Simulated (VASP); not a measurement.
# Zr (P6_3/mmc) in VASP: notebook

The runs below take Zr through single point, relaxation of cell and atoms, with PBEsol.

Program: VASP 6.6.1. These are calculated values, not measurements. Logs are shortened: lines on timing, memory, paths and dates and some standing lists are left out, and cuts for length are marked.

## (1) The cell of the first run

It takes space group P6_3/mmc (No. 194, hexagonal). Conventional cell: a = 3.168 Å, b = 3.168 Å, c = 5.124 Å, α = 90.00°, β = 90.00°, γ = 120.00°. Zr (site symmetry -6m2) has 12 Zr at 3.15 to 3.17 Å within 4.1 Å.

## (2) Single point, PBEsol

Contents of INCAR:

```
SYSTEM = Zr
  PREC = Accurate
  ENCUT = 500
  EDIFF = 1E-6
  ISMEAR = 1
  SIGMA = 0.1
  LREAL = .FALSE.
  LASPH = .TRUE.
  NELM = 120
  ALGO = Normal
  ISIF = 2
  LWAVE = .FALSE.
  LCHARG = .FALSE.
  GGA = PS
  NBANDS = 19
  GGA_COMPAT = .FALSE.
```

Contents of KPOINTS:

```
regular mesh
0
G
  8 8 5
  0 0 0
```

Contents of POSCAR:

```
Zr
1.0
    3.1679097864      0.0000000000      0.0000000000
   -1.5839548932      2.7434903519      0.0000000000
    0.0000000000      0.0000000000      5.1240745423
Zr
2
Direct
    0.3333333333      0.6666666667      0.2500000000
    0.6666666667      0.3333333333      0.7500000000
```

Potentials or basis: VASP PAW PBE potentials, release 64 (Zr_sv).

Launch:

```
$ cat potpaw_PBE.64/Zr_sv/POTCAR > POTCAR
$ mpirun -np 1 vasp_std > vasp.out
```

OUTCAR:

```text
SYSTEM = Zr
   PREC = Accurate
   ENCUT = 500
   EDIFF = 1E-6
   ISMEAR = 1
   LREAL = .FALSE.
   LASPH = .TRUE.
   NELM = 120
   ISIF = 2
   GGA = PS

 ion  position               nearest neighbor table
   1  0.333  0.667  0.250-   2 3.15   2 3.15   2 3.15   2 3.15   2 3.15   2 3.15
   2  0.667  0.333  0.750-   1 3.15   1 3.15   1 3.15   1 3.15   1 3.15   1 3.15

  LATTYP: Found a hexagonal cell.
 ALAT       =     3.1679097864
 C/A-ratio  =     1.6174938328

  Lattice vectors:

 A1 = (   3.1679097864,   0.0000000000,   0.0000000000)
 A2 = (  -1.5839548932,   2.7434903519,   0.0000000000)
 A3 = (   0.0000000000,   0.0000000000,   5.1240745423)

Analysis of symmetry for initial positions (statically):
=====================================================================
 Subroutine PRICEL returns:
 Original cell was already a primitive cell.

 Routine SETGRP: Setting up the symmetry group for a
 hexagonal supercell.

 Subroutine GETGRP returns: Found 24 space group operations
 (whereof 12 operations were pure point group operations)
 out of a pool of 24 trial point group operations.

The static configuration has the point symmetry D_3d.
 The point group associated with its full space group is D_6h.

Analysis of symmetry for dynamics (positions and initial velocities):
=====================================================================
 Subroutine PRICEL returns:
 Original cell was already a primitive cell.

 Routine SETGRP: Setting up the symmetry group for a
 hexagonal supercell.

 Subroutine GETGRP returns: Found 24 space group operations
 (whereof 12 operations were pure point group operations)
 out of a pool of 24 trial point group operations.

The dynamic configuration has the point symmetry D_3d.
 The point group associated with its full space group is D_6h.

 Subroutine INISYM returns: Found 24 space group operations
 (whereof 12 operations are pure point group operations),
 and found     1 'primitive' translations

----------------------------------------------------------------------------------------

                                     Primitive cell

  volume of cell :      44.5340

  direct lattice vectors                    reciprocal lattice vectors
     3.167909786  0.000000000  0.000000000     0.315665555  0.182249593  0.000000000
    -1.583954893  2.743490352  0.000000000     0.000000000  0.364499186  0.000000000
[... 75 lines left out ...]
 SYSTEM =  Zr
   PREC   = accura    normal or accurate (medium, high low for compatibility)
   ISTART =      0    job   : 0-new  1-cont  2-samecut
   ICHARG =      2    charge: 1-file 2-atom 10-const
   ISPIN  =      1    spin polarized calculation?
   LNONCOLLINEAR =      F non collinear calculations
   LSORBIT =      F    spin-orbit coupling
   LASPH  =      T    aspherical Exc in radial PAW
   ENCUT  =  500.0 eV  36.75 Ry    6.06 a.u.   5.78  5.78  9.34*2*pi/ulx,y,z
   NELM   =    120;   NELMIN=  2; NELMDL= -5     # of ELM steps
   EDIFF  = 0.1E-05   stopping-criterion for ELM
   LREAL  =      F    real-space projection
   EDIFFG = 0.1E-04   stopping-criterion for IOM
   NSW    =      0    number of steps for IOM
   IBRION =     -1    ionic relax: 0-MD 1-quasi-New 2-CG
   NFREE  =      0    steps in history (QN), initial steepest desc. (CG)
   ISIF   =      2    stress and relaxation
   ISYM   =      2    0-nonsym 1-usesym 2-fastsym
   POTIM  = 0.5000    time-step for ionic-motion
   TEBEG  =    0.0;   TEEND  =   0.0 temperature during run
   PSTRESS=    0.0 pullay stress
   NELECT =      24.0000    total number of electrons
   NUPDOWN=      -1.0000    fix difference up-down
   EMIN   =  10.00;   EMAX   =-10.00  energy-range for DOS
   EFERMI =   0.00;   METHOD = LEGACY
   ISMEAR =     1;   SIGMA  =   0.10  broadening in eV -4-tet -1-fermi 0-gaus
   EFERMI_NEDOS =   21; number of points for ismear=-14 and -15
   IALGO  =     38    algorithm
   IMIX   =      4    mixing-type and parameters
     AMIX     =   0.40;   BMIX     =  1.00
     AMIX_MAG =   1.60;   BMIX_MAG =  1.00
  volume/ion in A,a.u.               =      22.27       150.27
  Fermi-wavevector in a.u.,A,eV,Ry     =   1.332237  2.517562 24.148358  1.774854
  Thomas-Fermi vector in A             =   2.461187
   LORBIT       =      0    0 simple, 1 ext, 2 COOP (PROOUT), +10 PAW based schemes
   GGA     = PS    functional components
   LHFCALC =     F    Hartree Fock is set to
   AEXX    =    0.0000 exact exchange contribution
   IVDW    =     0    specifies the selected vdW correction
   LEPSILON=     F    determine dielectric tensor
   LRPA    =     F    only Hartree local field effects (RPA)
 non-spin polarized calculation
 Methfessel and Paxton  Order N= 1 SIGMA  =   0.10
  energy-cutoff  :      500.00
  volume of cell :       44.53
 maximum number of plane-waves:      1144
 NGX is ok and might be reduce to    24

 number of electron      24.0000000 magnetization

 Free energy of the ion-electron system (eV)
  ---------------------------------------------------
  ext. energy  EPLUGINS =         0.00000000
  ---------------------------------------------------
  free energy    TOTEN  =       -18.15802610 eV

  energy without entropy =      -18.15886960  energy(sigma->0) =      -18.15830726

 E-fermi :   9.4101     XC(G=0): -11.4079

 val. band max:        9.3580523095   @ k =   0.0000   0.0000   0.4000
 cond. band min:       9.4514318205   @ k =   0.3750   0.2500   0.2000
 fundamental gap:      0.0933795110
 Fermi energy:         9.4101268925

 k-point     1 :       0.0000    0.0000    0.0000
  band No.  band energies     occupation
      1     -39.2841      2.00000
      2     -39.1071      2.00000
      3     -17.8987      2.00000
      4     -16.8967      2.00000
      5     -16.8967      2.00000
      6     -16.7618      2.00000
[... 505 lines left out ...]
      6     -17.0256      2.00000
[... 11 lines left out ...]
     18      14.0216      0.00000
     19      14.3639      0.00000

 [... further k-points ...]
[... 5 lines left out ...]
  --------------------------------------------------------------------------------------
  -------------------------------------------------------------------------------------
  Total        0.2916252      0.2916252      0.3421619      0.0000000     -0.0000000      0.0000000
  in kB       10.4916551     10.4916551     12.3097881      0.0000000     -0.0000000      0.0000000
  external PRESSURE =      11.0976994 kB  Pullay stress =       0.0000000 kB

 VOLUME and BASIS-vectors are now :
 -----------------------------------------------------------------------------
  energy-cutoff  :      500.00
  volume of cell :       44.53
      direct lattice vectors                 reciprocal lattice vectors
     3.167909786  0.000000000  0.000000000     0.315665555  0.182249593  0.000000000
    -1.583954893  2.743490352  0.000000000     0.000000000  0.364499186  0.000000000
     0.000000000  0.000000000  5.124074542     0.000000000  0.000000000  0.195157192

 POSITION                                       TOTAL-FORCE (eV/Angst)
 -----------------------------------------------------------------------------------
     -0.00000      1.82899      1.28102        -0.000000      0.000000      0.000000
      1.58395      0.91450      3.84306         0.000000     -0.000000      0.000000
 -----------------------------------------------------------------------------------
    total drift:                               -0.000000      0.000000     -0.000000

  FREE ENERGIE OF THE ION-ELECTRON SYSTEM (eV)
  ---------------------------------------------------
  free  energy   TOTEN  =       -18.1580260965 eV

  energy  without entropy=      -18.1588695964  energy(sigma->0) =      -18.15830726
```

Run time: 16 s. Hardware: 1 thread of Intel Xeon 8481C, shared host; peak memory 0.17 GiB.

Results:

* Free energy: -18.1580 eV
* Pressure: 1.1 GPa
* Band gap on the k mesh: zero (bands 12 and 13 overlap by 1.17 eV)

Stress tensor (GPa, compression positive):
```
1.05 0.00 0.00
0.00 1.05 0.00
0.00 0.00 1.23
```

Caveat: the PAW data sets were made with another functional, which shifts forces and pressure a little.

## (3) Relaxation of cell and atoms, PBEsol

This run uses another cell than the first one, of 23.28 Å³/atom.

Contents of INCAR:

```
SYSTEM = Zr
PREC = Accurate
ENCUT = 500
EDIFF = 1E-7
ISMEAR = 1
SIGMA = 0.1
LREAL = .False.
LASPH = .True.
NELM = 120
ALGO = Normal
ISIF = 3
LWAVE = .False.
LCHARG = .False.
GGA = PS
IBRION = 2
NSW = 80
EDIFFG = -0.03
GGA_COMPAT = .False.
NELMIN = 4
```

Contents of KPOINTS:

```
regular mesh
0
Gamma
  8 8 5
  0 0 0
```

Contents of POSCAR:

```
Zr
1.0
    3.2320000000      0.0000000000      0.0000000000
   -1.6160000000      2.7989941050      0.0000000000
    0.0000000000      0.0000000000      5.1470000000
Zr
2
Direct
    0.3333330000      0.6666670000      0.2500000000
    0.6666670000      0.3333330000      0.7500000000
```

Potentials or basis: VASP PAW PBE potentials, release 64 (Zr_sv).

Launch:

```
$ cat potpaw_PBE.64/Zr_sv/POTCAR > POTCAR
$ mpirun -np 1 vasp_std > vasp.out
```

OUTCAR:

```text
SYSTEM = Zr
   PREC = Accurate
   ENCUT = 500
   EDIFF = 1E-7
   ISMEAR = 1
   LREAL = .False.
   LASPH = .True.
   NELM = 120
   ISIF = 3
   GGA = PS
   IBRION = 2
   NSW = 80
   EDIFFG = -0.03
   NELMIN = 4

 ion  position               nearest neighbor table
   1  0.333  0.667  0.250-   2 3.18   2 3.18   2 3.18   2 3.18   2 3.18   2 3.18
   2  0.667  0.333  0.750-   1 3.18   1 3.18   1 3.18   1 3.18   1 3.18   1 3.18

  LATTYP: Found a hexagonal cell.
 ALAT       =     3.2320000000
 C/A-ratio  =     1.5925123762

  Lattice vectors:

 A1 = (   3.2320000000,   0.0000000000,   0.0000000000)
 A2 = (  -1.6160000000,   2.7989941050,   0.0000000000)
 A3 = (   0.0000000000,   0.0000000000,   5.1470000000)

[... 358 lines left out ...]
 number of electron      24.0000000 magnetization

 Free energy of the ion-electron system (eV)
  ---------------------------------------------------
  ext. energy  EPLUGINS =         0.00000000
  ---------------------------------------------------
  free energy    TOTEN  =       -18.16040377 eV

  energy without entropy =      -18.16133374  energy(sigma->0) =      -18.16071376

 E-fermi :   9.2990     XC(G=0): -11.3621

 val. band max:        9.2353763016   @ k =   0.0000   0.0000   0.4000
 cond. band min:       9.3375470167   @ k =   0.3750   0.2500   0.2000
 fundamental gap:      0.1021707151
 Fermi energy:         9.2989834189

 k-point     1 :       0.0000    0.0000    0.0000
  band No.  band energies     occupation
      1     -39.4139      2.00000
      2     -39.2445      2.00000
      3     -18.0086      2.00000
      4     -17.0371      2.00000
      5     -17.0371      2.00000
      6     -16.9084      2.00000
[... 433 lines left out ...]
      3     -17.8521      2.00000
      4     -17.7777      2.00000
      5     -17.2677      2.00000
      6     -17.1625      2.00000
[... 8 lines left out ...]
     15      11.0484     -0.00000
     16      12.1408      0.00000

 [... further k-points ...]
[... 5 lines left out ...]
  --------------------------------------------------------------------------------------
  -------------------------------------------------------------------------------------
  Total        0.0170087      0.0170087      0.0197615      0.0000000     -0.0000000      0.0000000
  in kB        0.6059111      0.6059111      0.7039765      0.0000000     -0.0000000      0.0000000
  external PRESSURE =       0.6385995 kB  Pullay stress =       0.0000000 kB
[... 17 lines left out ...]
  FREE ENERGIE OF THE ION-ELECTRON SYSTEM (eV)
  ---------------------------------------------------
  free  energy   TOTEN  =       -18.1604037728 eV

  energy  without entropy=      -18.1613337407  energy(sigma->0) =      -18.16071376

 reached required accuracy - stopping structural energy minimisation
```

Run time: 48 s. Hardware: 1 thread of Intel Xeon 8481C, shared host; peak memory 0.17 GiB.

Results:

| Quantity | Value |
| --- | --- |
| Free energy | -18.1604 eV |
| Relaxed volume | 22.49 Å³/atom |
| Relaxed cell | a = 3.177 Å, b = 3.177 Å, c = 5.144 Å, α = 90.00°, β = 90.00°, γ = 120.00° |
| Space group after relaxing (to 0.1 Å) | P6_3/mmc (No. 194) |
| Energy gained by relaxing | 8.9 meV/atom |
| Ionic steps | 6 |
| Pressure after relaxing | 0.1 GPa |
| Band gap on the k mesh | zero (bands 12 and 13 overlap by 1.16 eV) |

The path:
```tsv
step	energy change (eV)	largest force (eV/Å)	pressure (GPa)	volume (Å³)
1	0.0000	0.0000	-3.15	46.56
2	-0.0012	0.0000	3.56	43.55
3	-0.0165	0.0000	0.08	45.00
4	-0.0165	0.0000	0.15	44.97
5	-0.0176	0.0000	0.10	44.97
6	-0.0178	0.0000	0.06	44.98
```

Final structure:
```yaml
crystal:
  lattice:
    - [3.17748, 0.00000, 0.00000]
    - [-1.58874, 2.75178, 0.00000]
    - [0.00000, 0.00000, 5.14371]
  atoms:
    - { symbol: Zr, position: [0.33333, 0.66667, 0.25000] }
    - { symbol: Zr, position: [0.66667, 0.33333, 0.75000] }
```

Caveat: the PAW data sets were made with another functional, which shifts forces and pressure a little.

The gap in the log of VASP goes by the Fermi energy; the results here count the filled bands.